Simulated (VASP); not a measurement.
# PbO (Pm-3m) in VASP: further runs, part 2 of 2

VASP 6.6.1. Earlier steps stand in the parts before.

## 4. Single point, HSE06

File POSCAR:

```
PbO
1.0
    3.1793716484      0.0000000000      0.0000000000
    0.0000000000      3.1793716484      0.0000000000
    0.0000000000      0.0000000000      3.1793716484
Pb O
1 1
Direct
    0.0000000000      0.0000000000      0.0000000000
    0.5000000000      0.5000000000      0.5000000000
```

File INCAR.step1:

```
SYSTEM = PbO
PREC     = Accurate       ! precision mode
ENCUT    = 520            ! plane-wave cutoff, eV
EDIFF    = 1E-5           ! SCF threshold, eV
ISMEAR   = 1              ! smearing method
SIGMA    = 0.05           ! smearing width, eV
LREAL    = .False.        ! projectors in reciprocal space
LASPH    = .True.         ! aspherical terms in the spheres
NELM     = 60             ! most SCF steps
ALGO     = Normal         ! electronic algorithm
ISIF     = 2              ! what is computed and relaxed
LWAVE    = .True.         ! write WAVECAR
LCHARG   = .False.        ! write CHGCAR
NBANDS   = 17             ! bands
GGA      = PE             ! functional
```

File INCAR.step2:

```
SYSTEM = PbO
PREC     = Accurate       ! precision mode
ENCUT    = 520            ! plane-wave cutoff, eV
EDIFF    = 1E-6           ! SCF threshold, eV
ISMEAR   = 1              ! smearing method
SIGMA    = 0.05           ! smearing width, eV
LREAL    = .False.        ! projectors in reciprocal space
LASPH    = .True.         ! aspherical terms in the spheres
NELM     = 60             ! most SCF steps
ALGO     = Normal         ! electronic algorithm
ISIF     = 2              ! what is computed and relaxed
LWAVE    = .False.        ! write WAVECAR
LCHARG   = .False.        ! write CHGCAR
GGA      = PE             ! functional
LHFCALC  = .True.         ! exact exchange
HFSCREEN = 0.2079         ! screening, 1/A
PRECFOCK = Normal       
NBANDS   = 17             ! bands
ISTART   = 1
```

File KPOINTS:

```
Automatic mesh
0
Gamma
  4 4 4
  0 0 0
```

Potentials or basis: VASP PAW PBE potentials, release 64 (Pb_d, O).

The run is started by

```console
> cat potpaw_PBE.64/Pb_d/POTCAR potpaw_PBE.64/O/POTCAR > POTCAR
> cp INCAR.step1 INCAR
> mpirun -np 1 vasp_std > vasp.out
> cp INCAR.step2 INCAR
> mpirun -np 1 vasp_std > vasp.out
```

OUTCAR:

```text
SYSTEM = PbO
   PREC = Accurate
   ENCUT = 520
   EDIFF = 1E-6
   ISMEAR = 1
   LREAL = .False.
   LASPH = .True.
   NELM = 60
   ISIF = 2
   GGA = PE
   LHFCALC = .True.
   HFSCREEN = 0.2079
   PRECFOCK = Normal
   ISTART = 1

 ion  position               nearest neighbor table
   1  0.000  0.000  0.000-   2 2.75   2 2.75   2 2.75   2 2.75   2 2.75   2 2.75   2 2.75   2 2.75

   2  0.500  0.500  0.500-   1 2.75   1 2.75   1 2.75   1 2.75   1 2.75   1 2.75   1 2.75   1 2.75

  LATTYP: Found a simple cubic cell.
 ALAT       =     3.1793716484

  Lattice vectors:

 A1 = (   3.1793716484,   0.0000000000,   0.0000000000)
 A2 = (   0.0000000000,   3.1793716484,   0.0000000000)
 A3 = (   0.0000000000,   0.0000000000,   3.1793716484)

Analysis of symmetry for initial positions (statically):
=====================================================================
 Subroutine PRICEL returns:
 Original cell was already a primitive cell.

 Routine SETGRP: Setting up the symmetry group for a
 simple cubic supercell.

 Subroutine GETGRP returns: Found 48 space group operations
 (whereof 48 operations were pure point group operations)
 out of a pool of 48 trial point group operations.

The static configuration has the point symmetry O_h .

Analysis of symmetry for dynamics (positions and initial velocities):
=====================================================================
 Subroutine PRICEL returns:
 Original cell was already a primitive cell.

 Routine SETGRP: Setting up the symmetry group for a
 simple cubic supercell.

 Subroutine GETGRP returns: Found 48 space group operations
 (whereof 48 operations were pure point group operations)
 out of a pool of 48 trial point group operations.

The dynamic configuration has the point symmetry O_h .

 Subroutine INISYM returns: Found 48 space group operations
 (whereof 48 operations are pure point group operations),
[... 105 lines left out ...]
   LORBIT       =      0    0 simple, 1 ext, 2 COOP (PROOUT), +10 PAW based schemes
   GGA     = PE    functional components
   LHFCALC =     T    Hartree Fock is set to
   PRECFOCK=normal    Normal, Fast or Accurate (Low or Medium for compatibility)
   ENCUT4O =  -1.0   cutoff for four orbital integrals eV
   NKREDX  =     1    reduce k-point grid by
   NKREDY  =     1    reduce k-point grid by
   NKREDZ  =     1    reduce k-point grid by
   AEXX    =    0.2500 exact exchange contribution
   HFSCREEN=    0.2079 screening length (either q_TF or 0.3 A-1)
   HFSCREENC=   0.2079 screening length for correlation (either q_TF or 0.3 A-1)
   ENCUTFOCK=  -1.0 apply spherical cutoff to Coloumb kernel
   IVDW    =     0    specifies the selected vdW correction
   LEPSILON=     F    determine dielectric tensor
   LRPA    =     F    only Hartree local field effects (RPA)
 non-spin polarized calculation
 Methfessel and Paxton  Order N= 1 SIGMA  =   0.05
  energy-cutoff  :      520.00
  volume of cell :       32.14
 maximum number of plane-waves:       912
 NGX is ok and might be reduce to    24

 number of electron      19.9999997 magnetization

 Free energy of the ion-electron system (eV)
  ---------------------------------------------------
  ext. energy  EPLUGINS =         0.00000000
  ---------------------------------------------------
  free energy    TOTEN  =       -11.96939585 eV

  energy without entropy =      -11.96953173  energy(sigma->0) =      -11.96944114

 E-fermi :   6.7856     XC(G=0):  -9.3052

 val. band max:        6.7434742341   @ k =   0.5000   0.0000   0.0000
 cond. band min:       7.1326542848   @ k =   0.5000   0.0000   0.0000
 fundamental gap:      0.3891800507
 Fermi energy:         6.7855683450

 k-point     1 :       0.0000    0.0000    0.0000
  band No.  band energies     occupation
      1     -12.5941      2.00000
      2     -11.7623      2.00000
      3     -11.7623      2.00000
      4     -11.0565      2.00000
      5     -11.0565      2.00000
      6     -11.0565      2.00000
[... 177 lines left out ...]
      4     -11.2274      2.00000
      5     -10.8735      2.00000
      6     -10.8735      2.00000
[... 9 lines left out ...]
     16      21.5521      0.00000
     17      27.2458      0.00000

------------------------ aborting loop because EDIFF is reached ----------------------------------------

  FORCE on cell =-STRESS in cart. coord.  units (eV):
  Direction    XX          YY          ZZ          XY          YZ          ZX
  --------------------------------------------------------------------------------------
  -------------------------------------------------------------------------------------
  Total       -0.2424043     -0.2424043     -0.2424043      0.0000000      0.0000000      0.0000000
  in kB      -12.0844516    -12.0844516    -12.0844516      0.0000000      0.0000000      0.0000000
  external PRESSURE =     -12.0844516 kB  Pullay stress =       0.0000000 kB

 VOLUME and BASIS-vectors are now :
 -----------------------------------------------------------------------------
  energy-cutoff  :      520.00
  volume of cell :       32.14
      direct lattice vectors                 reciprocal lattice vectors
     3.179371648  0.000000000  0.000000000     0.314527558  0.000000000  0.000000000
     0.000000000  3.179371648  0.000000000     0.000000000  0.314527558  0.000000000
     0.000000000  0.000000000  3.179371648     0.000000000  0.000000000  0.314527558

 POSITION                                       TOTAL-FORCE (eV/Angst)
 -----------------------------------------------------------------------------------
      0.00000      0.00000      0.00000         0.000000      0.000000      0.000000
      1.58969      1.58969      1.58969         0.000000      0.000000      0.000000
 -----------------------------------------------------------------------------------
    total drift:                               -0.000002     -0.000002     -0.000002

  FREE ENERGIE OF THE ION-ELECTRON SYSTEM (eV)
  ---------------------------------------------------
  free  energy   TOTEN  =       -11.9693958453 eV

  energy  without entropy=      -11.9695317337  energy(sigma->0) =      -11.96944114
```

OUTCAR.step1:

```text
SYSTEM = PbO
   PREC = Accurate
   ENCUT = 520
   EDIFF = 1E-5
   ISMEAR = 1
   LREAL = .False.
   LASPH = .True.
[... 406 lines left out ...]
      0.00000      0.00000      0.00000         0.000000      0.000000      0.000000
      1.58969      1.58969      1.58969         0.000000      0.000000      0.000000
 -----------------------------------------------------------------------------------
    total drift:                                0.000000      0.000000     -0.000000

  FREE ENERGIE OF THE ION-ELECTRON SYSTEM (eV)
  ---------------------------------------------------
  free  energy   TOTEN  =        -9.7309340037 eV

  energy  without entropy=       -9.7314888478  energy(sigma->0) =       -9.73111895
```

OSZICAR.step1:

```text
N       E                     dE             d eps       ncg     rms          rms(c)
DAV:   1     0.179334707855E+03    0.17933E+03   -0.10317E+04   341   0.149E+03
DAV:   2     0.208550901686E+01   -0.17725E+03   -0.16837E+03   372   0.365E+02
DAV:   3    -0.116519863603E+02   -0.13737E+02   -0.13646E+02   415   0.110E+02
DAV:   4    -0.119292892281E+02   -0.27730E+00   -0.27718E+00   406   0.157E+01
DAV:   5    -0.119373611619E+02   -0.80719E-02   -0.80706E-02   446   0.268E+00    0.845E+00
DAV:   6    -0.100812224035E+02    0.18561E+01   -0.13249E+01   457   0.273E+01    0.502E+00
DAV:   7    -0.975482284143E+01    0.32640E+00   -0.16777E+00   416   0.101E+01    0.149E+00
DAV:   8    -0.976180201008E+01   -0.69792E-02   -0.46518E-01   373   0.598E+00    0.147E+00
DAV:   9    -0.973078693249E+01    0.31015E-01   -0.73100E-02   367   0.241E+00    0.145E-01
DAV:  10    -0.973093616888E+01   -0.14924E-03   -0.19900E-03   484   0.403E-01    0.447E-02
DAV:  11    -0.973099402435E+01   -0.57855E-04   -0.52162E-04   358   0.169E-01    0.726E-02
DAV:  12    -0.973093384981E+01    0.60175E-04   -0.19283E-04   352   0.956E-02    0.229E-03
DAV:  13    -0.973093400365E+01   -0.15385E-06   -0.18187E-06   211   0.115E-02
   1 F= -.97309340E+01 E0= -.97311190E+01  d E =0.554844E-03
```

Run time: 2.6 min. Hardware: 1 thread of Intel Xeon 6975P-C (Granite Rapids), shared host; peak memory 0.25 GiB.

Results:

```yaml
Free_energy: -11.9694 eV
Pressure: -1.2 GPa
Band_gap_on_the_k_mesh: 0.39 eV
```

Levels at points of the mesh, in eV from the valence-band top:
```csv
k point,band 6,band 7,band 8,band 9,band 10,band 11,band 12,band 13,band 14,band 15
"(0.00, 0.00, 0.00)",-17.80,-8.96,-2.33,-2.33,-2.33,9.95,9.95,9.95,10.72,10.72
"(0.50, 0.00, 0.00)",-17.78,-9.91,-1.45,-1.45,0.00,0.39,8.96,8.96,12.11,14.49
"(0.50, 0.50, 0.00)",-17.02,-6.15,-5.26,-5.26,-1.45,4.90,4.90,10.87,12.16,17.66
"(0.50, 0.50, 0.50)",-17.62,-3.24,-2.83,-2.83,-2.83,1.38,1.38,1.38,14.81,14.81
```

Caveat: the k points lie up to 0.49 Å⁻¹ apart; the structure was generated, so it needn't be the stable form of PbO; the PAW data sets were made with another functional, which shifts forces and pressure a little; spin-orbit coupling is left out, which moves the levels of the heavy elements. A k mesh can miss the band edges.

## 5. Overview

```csv
level,smearing,share of exact exchange,screening parameter,gap on the mesh (eV),pressure (GPa)
PBE-based screened hybrid with 20 % exact exchange,gaussian 0.01 eV,0.2,0.1 1/Å,0.66,-0.8
PBE-based screened hybrid with 10 % exact exchange,gaussian 0.01 eV,0.1,0.5 1/Å,0.65,1.7
HSE06,methfessel-paxton 0.05 eV,0.25,0.2079 1/Å,0.39,-1.2
```

Alike in all rows: task single point; potentials or basis VASP PAW PBE potentials, release 64 (Pb_d, O); no spin polarisation; cell as given; k mesh 4 × 4 × 4; cutoff (eV) 520.

Caveats: all runs use coarse meshes; the structure was generated, so it needn't be the stable form of PbO; the PAW data sets were made with another functional, which shifts forces and pressure a little; spin-orbit coupling is left out, which moves the levels of the heavy elements.

Absolute energies hang on the potentials; compare differences alone.
